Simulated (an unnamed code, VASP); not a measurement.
# Two plane-wave programs on C13O

```
C O
1.0
     4.92922    0.00000    0.00000
     0.61664    3.55866    0.00000
     0.00000    0.00000   23.54764
C O
13 1
Cartesian
  1.8494 0.5337 4.0000
  4.3140 0.5337 4.0000
  0.6172 0.7472 4.6790
  3.0818 0.7472 4.6790
  0.6180 1.1741 6.0367
  3.0827 1.1741 6.0367
  1.8504 1.3861 6.6976
  4.3150 1.3861 6.6976
  1.8509 1.8485 8.1117
  4.3155 1.8485 8.1117
  0.6187 2.0567 8.6976
  3.0833 2.0567 8.6976
  1.2349 2.0567 12.9476
  1.2349 2.0567 11.7976
```

Alike in both runs: task single point; functional PBE; dispersion D3(BJ); k mesh 6 × 8 × 1; occupations gaussian, width 0.05 eV; no spin polarisation.

|  | VASP | unnamed code |
| --- | --- | --- |
| version | VASP 6.6.1 | unnamed code |
| potentials or method | VASP PAW PBE potentials, release 64 (C, O) | scalar-relativistic, plane waves, PAW |
| plane-wave cutoff (eV) | 520 | 420 |
| valence electrons in the cell | 58 | 58 |

```tsv
	VASP	unnamed code	unnamed code less VASP
gap on the k mesh at the Fermi level (eV)	none	none	-
rms of the force components (eV/Å)	0.897	0.950	+0.0527
```

A gap of «none» marks a metal or a gap that the smearing closes. The unnamed code's warnings: xc potential rough in thin density.

Noted on VASP's run: the standard files for N, O and F lose accuracy on very short bonds.

Run times:

|  | VASP | unnamed code |
| --- | --- | --- |
| wall time | not given | 80 s |
| run on | 1 core | 1 thread |
| processor | Intel Xeon 6975P-C (Granite Rapids) | Arm Neoverse V2 |
| launch command | `mpirun -np 1 vasp_std > vasp.out` | `dft run input.yaml --threads 1 --pin off --max-ram 3072MiB --backend cpu --events-out ev --progress --plain --runs-dir out` |

Each time is that of a single run on a shared host, so it is rough. A time includes anything else that the run computed. The unnamed code was a development build.
